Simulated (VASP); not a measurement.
# Ir (Fm-3m) in VASP: single point with LDA

Aim: the single point of Ir with LDA.

Everything below comes from runs of VASP 6.6.1. Logs are shortened: lines on timing, memory, paths and dates and some standing lists are left out, and cuts for length are marked.

**1. The cell of the first run**

It takes space group Fm-3m (No. 225, cubic). The conventional cell has a = 3.813 Å, b = 3.813 Å, c = 3.813 Å, α = 90.00°, β = 90.00°, γ = 90.00°. Ir (site symmetry m-3m) has 12 Ir at 2.70 Å within 3.6 Å.

**2. Single point, LDA**

INCAR

```
ALGO = Normal ; EDIFF = 1E-6
ENCUT = 500 ; GGA = CA
GGA_COMPAT = F ; ISIF = 2
ISMEAR = -1 ; LASPH = T
LCHARG = T ; LELF = T
LREAL = F ; LVHAR = T
LWAVE = F ; NBANDS = 10
NELM = 120 ; PREC = Accurate
SIGMA = 0.05
```

KPOINTS

```
k-points
0
Gamma
  11 11 11
```

POSCAR

```
Ir
1.0
    0.0000000000      1.9064168534      1.9064168534
    1.9064168534      0.0000000000      1.9064168534
    1.9064168534      1.9064168534      0.0000000000
Ir
1
Direct
    0.0000000000      0.0000000000      0.0000000000
```

Potentials or basis: VASP PAW LDA potentials, release 64 (Ir).

The run is started by

```
$ cat potpaw_LDA.64/Ir/POTCAR > POTCAR
$ mpirun -np 1 vasp_std > vasp.out
```

OUTCAR:

```text
EDIFF = 1E-6
   ENCUT = 500
   GGA = CA
   ISIF = 2
   ISMEAR = -1
   LASPH = T
   LREAL = F
   NELM = 120
   PREC = Accurate

 ion  position               nearest neighbor table
   1  0.000  0.000  0.000-

  LATTYP: Found a face centered cubic cell.
 ALAT       =     3.8128337068

  Lattice vectors:

 A1 = (   0.0000000000,   1.9064168534,   1.9064168534)
 A2 = (   1.9064168534,   0.0000000000,   1.9064168534)
 A3 = (   1.9064168534,   1.9064168534,   0.0000000000)

Analysis of symmetry for initial positions (statically):
=====================================================================
 Subroutine PRICEL returns:
 Original cell was already a primitive cell.

 Routine SETGRP: Setting up the symmetry group for a
 face centered cubic supercell.

 Subroutine GETGRP returns: Found 48 space group operations
 (whereof 48 operations were pure point group operations)
 out of a pool of 48 trial point group operations.

The static configuration has the point symmetry O_h .

Analysis of symmetry for dynamics (positions and initial velocities):
=====================================================================
 Subroutine PRICEL returns:
 Original cell was already a primitive cell.

 Routine SETGRP: Setting up the symmetry group for a
 face centered cubic supercell.

 Subroutine GETGRP returns: Found 48 space group operations
 (whereof 48 operations were pure point group operations)
 out of a pool of 48 trial point group operations.

The dynamic configuration has the point symmetry O_h .

 Subroutine INISYM returns: Found 48 space group operations
 (whereof 48 operations are pure point group operations),
 and found     1 'primitive' translations

----------------------------------------------------------------------------------------

                                     Primitive cell

  volume of cell :      13.8575

  direct lattice vectors                    reciprocal lattice vectors
     0.000000000  1.906416853  1.906416853    -0.262272125  0.262272125  0.262272125
     1.906416853  0.000000000  1.906416853     0.262272125 -0.262272125  0.262272125
     1.906416853  1.906416853  0.000000000     0.262272125  0.262272125 -0.262272125

  length of vectors
     2.696080570  2.696080570  2.696080570     0.454268647  0.454268647  0.454268647

  position of ions in fractional coordinates (direct lattice)
     0.000000000  0.000000000  0.000000000

  ion indices of the primitive-cell ions
   primitive index   ion index
                 1           1

----------------------------------------------------------------------------------------

 KPOINTS: k-points

Automatic generation of k-mesh.
 Grid dimensions read from file:
 generate k-points for:   11   11   11

 Generating k-lattice:

  Cartesian coordinates                     Fractional coordinates (reciprocal lattice)
    -0.023842920  0.023842920  0.023842920     0.090909091  0.000000000  0.000000000
     0.023842920 -0.023842920  0.023842920     0.000000000  0.090909091  0.000000000
     0.023842920  0.023842920 -0.023842920     0.000000000  0.000000000  0.090909091

  Length of vectors
     0.041297150  0.041297150  0.041297150

  Shift w.r.t. Gamma in fractional coordinates (k-lattice)
     0.000000000  0.000000000  0.000000000

 Subroutine IBZKPT returns following result:
 ===========================================

 Found     56 irreducible k-points:

 Following reciprocal coordinates:
            Coordinates               Weight
  0.000000  0.000000  0.000000      1.000000
  0.090909  0.000000  0.000000      8.000000
  0.181818  0.000000  0.000000      8.000000
  0.272727  0.000000  0.000000      8.000000
  0.363636  0.000000  0.000000      8.000000
  0.454545  0.000000  0.000000      8.000000
[... 16 lines left out ...]
 -0.272727  0.181818  0.000000     24.000000
 -0.181818  0.181818  0.000000     12.000000
 [... further k-points ...]
   k-points           NKPTS =     56   k-points in BZ     NKDIM =     56   number of bands    NBANDS=     10
   number of dos      NEDOS =    301   number of ions     NIONS =      1
   total plane-waves  NPLWV =   8000
   dimension x,y,z NGX =    20 NGY =   20 NGZ =   20
   dimension x,y,z NGXF=    40 NGYF=   40 NGZF=   40
   ions per type =               1
   NGX,Y,Z   is equivalent  to a cutoff of  12.33, 12.33, 12.33 a.u.
   NGXF,Y,Z  is equivalent  to a cutoff of  24.66, 24.66, 24.66 a.u.
 SYSTEM =  unknown system
   PREC   = accura    normal or accurate (medium, high low for compatibility)
   ISTART =      0    job   : 0-new  1-cont  2-samecut
   ICHARG =      2    charge: 1-file 2-atom 10-const
   ISPIN  =      1    spin polarized calculation?
   LNONCOLLINEAR =      F non collinear calculations
   LSORBIT =      F    spin-orbit coupling
   LASPH  =      T    aspherical Exc in radial PAW
   ENCUT  =  500.0 eV  36.75 Ry    6.06 a.u.   4.92  4.92  4.92*2*pi/ulx,y,z
   NELM   =    120;   NELMIN=  2; NELMDL= -5     # of ELM steps
   EDIFF  = 0.1E-05   stopping-criterion for ELM
   LREAL  =      F    real-space projection
   EDIFFG = 0.1E-04   stopping-criterion for IOM
   NSW    =      0    number of steps for IOM
   IBRION =     -1    ionic relax: 0-MD 1-quasi-New 2-CG
   NFREE  =      0    steps in history (QN), initial steepest desc. (CG)
   ISIF   =      2    stress and relaxation
   ISYM   =      2    0-nonsym 1-usesym 2-fastsym
   POTIM  = 0.5000    time-step for ionic-motion
   TEBEG  =    0.0;   TEEND  =   0.0 temperature during run
   PSTRESS=    0.0 pullay stress
   NELECT =       9.0000    total number of electrons
   NUPDOWN=      -1.0000    fix difference up-down
   EMIN   =  10.00;   EMAX   =-10.00  energy-range for DOS
   EFERMI =   0.00;   METHOD = LEGACY
   ISMEAR =    -1;   SIGMA  =   0.05  broadening in eV -4-tet -1-fermi 0-gaus
   EFERMI_NEDOS =   21; number of points for ismear=-14 and -15
   IALGO  =     38    algorithm
   IMIX   =      4    mixing-type and parameters
     AMIX     =   0.40;   BMIX     =  1.00
     AMIX_MAG =   1.60;   BMIX_MAG =  1.00
  volume/ion in A,a.u.               =      13.86        93.51
  Fermi-wavevector in a.u.,A,eV,Ry     =   1.417733  2.679127 27.347262  2.009967
  Thomas-Fermi vector in A             =   2.538932
   LORBIT       =      0    0 simple, 1 ext, 2 COOP (PROOUT), +10 PAW based schemes
   GGA     = CA    functional components
   LHFCALC =     F    Hartree Fock is set to
   AEXX    =    0.0000 exact exchange contribution
   IVDW    =     0    specifies the selected vdW correction
   LEPSILON=     F    determine dielectric tensor
   LRPA    =     F    only Hartree local field effects (RPA)
 non-spin polarized calculation
  energy-cutoff  :      500.00
  volume of cell :       13.86
 maximum number of plane-waves:       360
   NGX =  9   NGY =  9   NGZ =  9

 number of electron       9.0000001 magnetization

 Free energy of the ion-electron system (eV)
  ---------------------------------------------------
  ext. energy  EPLUGINS =         0.00000000
  ---------------------------------------------------
  free energy    TOTEN  =       -10.30132310 eV

  energy without entropy =      -10.28793644  energy(sigma->0) =      -10.29462977

 E-fermi :  10.6057     XC(G=0): -14.2598

 val. band max:       10.6007972188   @ k =   0.2727   0.2727   0.0000
 cond. band min:      10.6237391834   @ k =   0.3636   0.2727   0.0000
 fundamental gap:      0.0229419646
 Fermi energy:        10.6056608118

 k-point     1 :       0.0000    0.0000    0.0000
  band No.  band energies     occupation
      1      -0.6503      2.00000
      2       6.6331      2.00000
      3       6.6331      2.00000
      4       6.6331      2.00000
      5       9.4535      2.00000
      6       9.4535      2.00000
      7      24.9764      0.00000
      8      30.6444      0.00000
      9      30.6444      0.00000
     10      30.6444      0.00000

 k-point     2 :       0.0909    0.0000    0.0000
  band No.  band energies     occupation
      1      -0.2785      2.00000
      2       6.4419      2.00000
      3       6.7908      2.00000
      4       6.7908      2.00000
      5       9.3556      2.00000
      6       9.3556      2.00000
      7      25.6157      0.00000
      8      29.0076      0.00000
      9      31.2654      0.00000
     10      31.2654      0.00000

 k-point     3 :       0.1818    0.0000    0.0000
  band No.  band energies     occupation
      1       0.7150      2.00000
      2       6.1001      2.00000
      3       7.0790      2.00000
      4       7.0790      2.00000
      5       9.3039      2.00000
      6       9.3039      2.00000
      7      26.3565      0.00000
      8      27.2037      0.00000
      9      32.9774      0.00000
     10      32.9774      0.00000

 k-point     4 :       0.2727    0.0000    0.0000
  band No.  band energies     occupation
      1       1.8292      2.00000
      2       6.2770      2.00000
      3       7.0536      2.00000
      4       7.0536      2.00000
      5       9.8193      2.00000
      6       9.8193      2.00000
      7      23.9339      0.00000
      8      27.3893      0.00000
      9      34.9167      0.00000
     10      34.9204      0.00000

 k-point     5 :       0.3636    0.0000    0.0000
  band No.  band energies     occupation
      1       2.3162      2.00000
      2       6.7751      2.00000
      3       6.7751      2.00000
      4       7.6889      2.00000
      5      10.7668      0.07665
      6      10.7668      0.07665
      7      21.1670      0.00000
      8      25.7024      0.00000
      9      32.6312      0.00000
     10      32.6312      0.00000

 k-point     6 :       0.4545    0.0000    0.0000
  band No.  band energies     occupation
      1       2.3450      2.00000
      2       6.5685      2.00000
      3       6.5685      2.00000
      4       9.5508      2.00000
      5      11.5031      0.00000
      6      11.5031      0.00000
      7      18.6106      0.00000
      8      24.6515      0.00000
      9      30.8425      0.00000
     10      30.8425      0.00000
[... 183 lines left out ...]
 k-point    21 :      -0.4545    0.1818    0.0000
  band No.  band energies     occupation
      1       3.3930      2.00000
      2       5.6129      2.00000
      3       7.3845      2.00000
      4       7.5936      2.00000
      5      11.4860      0.00000
      6      14.9970      0.00000
      7      17.6433      0.00000
      8      26.1788      0.00000
      9      28.9314      0.00000
     10      29.4652      0.00000

 k-point    22 :      -0.3636    0.1818    0.0000
  band No.  band energies     occupation
      1       3.5309      2.00000
      2       5.7850      2.00000
      3       7.0682      2.00000
      4       7.5579      2.00000
      5      10.5139      1.72483
      6      14.1736      0.00000
      7      19.5590      0.00000
      8      26.1863      0.00000
      9      28.0464      0.00000
     10      31.6545      0.00000

 k-point    23 :      -0.2727    0.1818    0.0000
  band No.  band energies     occupation
      1       3.4939      2.00000
      2       5.7966      2.00000
      3       6.3144      2.00000
      4       7.7582      2.00000
      5       9.2557      2.00000
      6      12.8364      0.00000
      7      22.6506      0.00000
      8      26.9391      0.00000
      9      28.5469      0.00000
     10      33.5818      0.00000

 k-point    24 :      -0.1818    0.1818    0.0000
  band No.  band energies     occupation
      1       2.6000      2.00000
      2       5.4482      2.00000
      3       6.8286      2.00000
      4       8.1114      2.00000
      5       8.1925      2.00000
      6      11.3752      0.00000
      7      25.0057      0.00000
      8      28.2637      0.00000
      9      30.3824      0.00000
     10      31.1911      0.00000

 [... further k-points ...]

------------------------ aborting loop because EDIFF is reached ----------------------------------------

  FORCE on cell =-STRESS in cart. coord.  units (eV):
  Direction    XX          YY          ZZ          XY          YZ          ZX
  --------------------------------------------------------------------------------------
  -------------------------------------------------------------------------------------
  Total        0.2236422      0.2236422      0.2236422     -0.0000000     -0.0000000     -0.0000000
  in kB       25.8571541     25.8571541     25.8571541     -0.0000000     -0.0000000     -0.0000000
  external PRESSURE =      25.8571541 kB  Pullay stress =       0.0000000 kB

 VOLUME and BASIS-vectors are now :
 -----------------------------------------------------------------------------
  energy-cutoff  :      500.00
  volume of cell :       13.86
      direct lattice vectors                 reciprocal lattice vectors
     0.000000000  1.906416853  1.906416853    -0.262272125  0.262272125  0.262272125
     1.906416853  0.000000000  1.906416853     0.262272125 -0.262272125  0.262272125
     1.906416853  1.906416853  0.000000000     0.262272125  0.262272125 -0.262272125

 POSITION                                       TOTAL-FORCE (eV/Angst)
 -----------------------------------------------------------------------------------
      0.00000      0.00000      0.00000         0.000000     -0.000000      0.000000
 -----------------------------------------------------------------------------------
    total drift:                                0.000000      0.000000      0.000000

  FREE ENERGIE OF THE ION-ELECTRON SYSTEM (eV)
  ---------------------------------------------------
  free  energy   TOTEN  =       -10.3013231041 eV

  energy  without entropy=      -10.2879364421  energy(sigma->0) =      -10.29462977
```

Wall time 6.8 s (1 thread of Intel Xeon 8481C, shared host); peak memory 0.12 GiB.

What came out:

```yaml
Free_energy: -10.3013 eV
Pressure: 2.6 GPa
Band_gap_on_the_k_mesh: zero (an odd number of electrons rules out a gap without spin polarisation)
```

Caveat: spin-orbit coupling is left out, which moves the levels of the heavy elements.

The gap in the log of VASP goes by the Fermi energy; the results here count the filled bands.